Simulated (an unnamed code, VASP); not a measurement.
# Ti19Al: VASP beside the unnamed code

```
Ti Al
1.0
     5.72439    0.00000    0.00000
    -2.86219    4.95746    0.00000
     0.00000    0.00000   21.08006
Ti Al
19 1
Cartesian
  0.0000 1.6525 6.2013
  -1.3423 4.1825 6.0809
  2.8622 1.5500 6.0809
  1.3423 4.1825 6.0809
  1.4163 0.8348 8.2926
  0.0000 3.2879 8.2926
  4.3081 0.8348 8.2926
  2.8622 3.3050 8.0520
  -1.4874 4.0987 10.5400
  2.8622 1.7175 10.5400
  1.4874 4.0987 10.5400
  1.4163 0.8348 12.7875
  0.0000 3.2879 12.7875
  4.3081 0.8348 12.7875
  2.8622 3.3050 13.0281
  0.0000 1.6525 14.8788
  -1.3423 4.1825 14.9992
  2.8622 1.5500 14.9992
  1.3423 4.1825 14.9992
  0.0000 1.6525 10.5400
```

Alike in both runs: functional LDA; k mesh 6 × 6 × 1; occupations methfessel-paxton of order 1, width 0.1 eV; no spin polarisation.

The unnamed code relaxed the structure, and its values are those at the end. VASP's run is a single point on that final structure, the one shown.

|  | VASP | unnamed code |
| --- | --- | --- |
| version | VASP 6.6.1 | unnamed code |
| potentials or method | VASP PAW LDA potentials, release 64 (Ti_sv, Al) | scalar-relativistic, plane waves, PAW |
| plane-wave cutoff (eV) | 400 | 420 |
| valence electrons in the cell | 231 | 231 |

The unnamed code gave:

```
gap on the k mesh at the Fermi level (eV) : none
rms of the force components (eV/Å)        : 0.024
```

Q: Estimate VASP's values.

A: gap on the k mesh at the Fermi level (eV): none; rms of the force components (eV/Å): 0.018.

The unnamed code warns that its potentials were made for another functional, while VASP's fit it. LDA's correlation is that of Perdew and Zunger in VASP and of Perdew and Wang (1992) in the unnamed code. A gap of «none» marks a metal or a gap that the smearing closes. The unnamed code's warnings: structure snapped to symmetry, vacuum density over bound.

Cost of the runs:

- unnamed code: 62 s of wall time on 4 threads of an Intel Xeon 6975P-C (Granite Rapids), started by `dft run input.yaml --threads 4 --pin off --max-ram 10240MiB --backend cpu --events-out ev --progress --plain --runs-dir out`.

Each run was timed once on a host shared with other jobs, which can slow it. The unnamed code's time covers its whole relaxation, of 4 steps. The unnamed code was a development build. These times show the scale of the cost.
